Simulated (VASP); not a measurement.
A run of VASP 6.6.1 is set up as follows.

The input INCAR:

```
PREC = Accurate ; ENCUT = 520
EDIFF = 1E-7 ; ISMEAR = 0
SIGMA = 0.1 ; LREAL = False
LASPH = True ; NELM = 100
ALGO = Fast ; ISIF = 2
LWAVE = False ; LCHARG = False
GGA = PE ; NBANDS = 19
```

File KPOINTS:

```
Automatic mesh
0
Gamma
  10 10 6
```

The input POSCAR:

```
Al2Si
1.0
    4.3696288292     -1.9710200861      0.0261164396
    4.3696288292      1.9710200861      0.0261164396
   -1.7952203028      0.0000000000      6.5546771638
Al Si
4 2
Direct
    0.5730562691      0.0712712860      0.3563010465
    0.0712712860      0.5730562691      0.8563010465
    0.2576679298      0.7554113026      0.2517963151
    0.7554113026      0.2576679298      0.7517963151
    0.9269208006      0.4254420749      0.1421878430
    0.4254420749      0.9269208006      0.6421878430
```

Potentials or basis: VASP PAW PBE potentials, release 64 (Al, Si).

Command:

```bash
$ cat potpaw_PBE.64/Al/POTCAR potpaw_PBE.64/Si/POTCAR > POTCAR
$ mpirun -np 1 vasp_std > vasp.out
```

(1) Estimate the pressure.

(2) What does it give for the band gap on the k mesh?

(3) What does it give for the largest force?

Results:

(1) 0.0 GPa.

(2) zero (bands 10 and 11 overlap by 2.60 eV).

(3) 0.010 eV/Å.

Cost: the PBE single point behind this (6 atoms in its input) took 4.7 min of wall time on one MPI rank of AMD EPYC 9R45 (Zen 5). The host was shared with other jobs, which can slow a run.
